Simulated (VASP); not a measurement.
**FeO: relaxation of cell and atoms with PBE+D3(BJ)**

FeO:

```
Fe O
1.0
     0.00000    2.15540    2.15540
     2.15540    0.00000    2.15540
     2.15540    2.15540    0.00000
Fe O
1 1
Direct
  0.00000 0.00000 0.00000
  0.50000 0.50000 0.50000
```

| Quantity | Value |
| --- | --- |
| Program | VASP 6.6.1 |
| Task | relaxation of cell and atoms |
| Functional | PBE |
| Dispersion | D3(BJ) |
| Potentials or basis | VASP PAW PBE potentials, release 64 (Fe, O) |
| Cutoff | 600 eV |
| k mesh | 11 × 11 × 11 |
| Occupations | fermi-dirac, width 0.05 eV |
| Spin | collinear spin, ferromagnetic start |
| Starting moments | [3.0, 0.0] μB |
| Dipole correction | no |
| Further INCAR settings | ALGO = Normal; EDIFF = 1e-06; IBRION = 2; EDIFFG = -0.01; NSW = 60; ISIF = 3 |

The relaxed volume is 9.82 Å³/atom. The relaxed cell is a = 3.029 Å, b = 3.029 Å, c = 3.029 Å, α = 60.00°, β = 60.00°, γ = 60.00°. The space group after relaxing (to 0.1 Å) is Fm-3m (No. 225) and the energy gained by relaxing is 2.2 meV/atom. The ionic steps are 3, the pressure after relaxing is 0.0 GPa and the band gap on the k mesh is zero (filled and empty bands overlap). The net moment is 4.00 μB per cell, the site moments are Fe +3.62; O +0.30 μB and the valence electrons inside the program's atomic spheres are Fe 6.76; O 5.00. The dispersion energy per atom is -0.203 eV.

The path:
```csv
step,energy change (eV),largest force (eV/Å),pressure (GPa),volume (Å³)
1,0.0000,0.0000,-3.64,20.03
2,-0.0020,0.0000,2.78,19.37
3,-0.0044,0.0000,0.00,19.65
```

Final structure:
```
Fe O
1.0
     0.00000    2.14169    2.14169
     2.14169    0.00000    2.14169
     2.14169    2.14169    0.00000
Fe O
1 1
Direct
  0.00000 0.00000 0.00000
  0.50000 0.50000 0.50000
```

Levels at points of the mesh, in eV from the Fermi level:
Spin up:
```tsv
k point	band 6	band 7	band 8	band 9	band 10	band 11	band 12	band 13
(0.00, 0.00, 0.00)	-3.86	-3.86	-3.68	-3.68	0.20	15.54	17.20	17.20
```
Spin down:
| k point | band 3 | band 4 | band 5 | band 6 | band 7 | band 8 |
| --- | --- | --- | --- | --- | --- | --- |
| (0.00, 0.00, 0.00) | -3.30 | -3.30 | -0.76 | -0.76 | -0.76 | 0.19 |

Run time: 110 s on 1 thread of Intel Xeon 8259CL, with other jobs on the host, peak memory 0.18 GiB.

Caveat: a cell with one magnetic atom can't hold antiferromagnetic order, which such compounds often take; semilocal functionals often make such compounds metallic where correlation or magnetic order opens a gap, which also shifts bond lengths. With open d or f shells a metallic result of PBE can be an artefact of self-interaction; +U or a hybrid may open a gap.
